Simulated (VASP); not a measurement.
Runs of VASP 6.6.1 on BN. The structure is that of space group P6_3/mmc (No. 194), or close to it. The cells are those of the table. 

```tsv
task	level	cell	cutoff (eV)	gap on the mesh (eV)	pressure (GPa)
single point	PBE	a = 2.506, b = 2.506, c = 6.509 Å, angles 90.0, 90.0, 120.0°, 4 atoms	600	4.26	3.1
electric field gradients	PBEsol	a = 2.540, b = 2.540, c = 6.598 Å, angles 90.0, 90.0, 120.0°, 4 atoms	520	4.11	-9.0
single point	PBE	a = 2.540, b = 2.540, c = 6.796 Å, angles 90.0, 90.0, 120.0°, 4 atoms	600	(c)	(a)
electric field gradients	PBE	a = 2.540, b = 2.540, c = 6.598 Å, angles 90.0, 90.0, 120.0°, 4 atoms	520	4.21	-6.4
single point	PBE	a = 2.540, b = 2.540, c = 6.532 Å, angles 90.0, 90.0, 120.0°, 4 atoms	600	4.19	-6.5
single point	PBE	a = 2.590, b = 2.590, c = 6.727 Å, angles 90.0, 90.0, 120.0°, 4 atoms	600	4.12	-17.9
single point	PBE	a = 2.540, b = 2.540, c = 6.598 Å, angles 90.0, 90.0, 120.0°, 4 atoms	600	4.21	-6.5
single point	PBE	a = 2.488, b = 2.488, c = 6.463 Å, angles 90.0, 90.0, 120.0°, 4 atoms	600	4.28	(b)
```

Alike in all rows: potentials or basis VASP PAW PBE potentials, release 64 (B, N); no spin polarisation; k mesh 13 × 13 × 5; smearing fermi-dirac 0.02 eV.

Problem. Fill in the values left out.

Solution. (a) -6.6; (b) 8.6; (c) 4.25.

Caveats: this functional lacks dispersion, which binds layers or chains, so the pressure and a relaxed spacing across them are unreliable; the stress differs along the axes, from -11 to 3 GPa (at least some runs); the cell stands under pressure (at least some runs); the stress differs along the axes, from -14 to 1 GPa (at least some runs); the PAW data sets were made with another functional, which shifts forces and pressure a little (at least some runs); the stress differs along the axes, from -11 to 2 GPa (at least some runs); the stress differs along the axes, from -28 to 2 GPa (at least some runs).

A k mesh can miss the band edges.

Time and hardware: 8 timed runs behind this (inputs of 4 atoms) took 20 to 43 s of wall time each (median 26 s), on one MPI rank of Intel Xeon 8481C. Launch command: `mpirun -np 1 vasp_std > vasp.out`. The hosts were shared with other jobs.
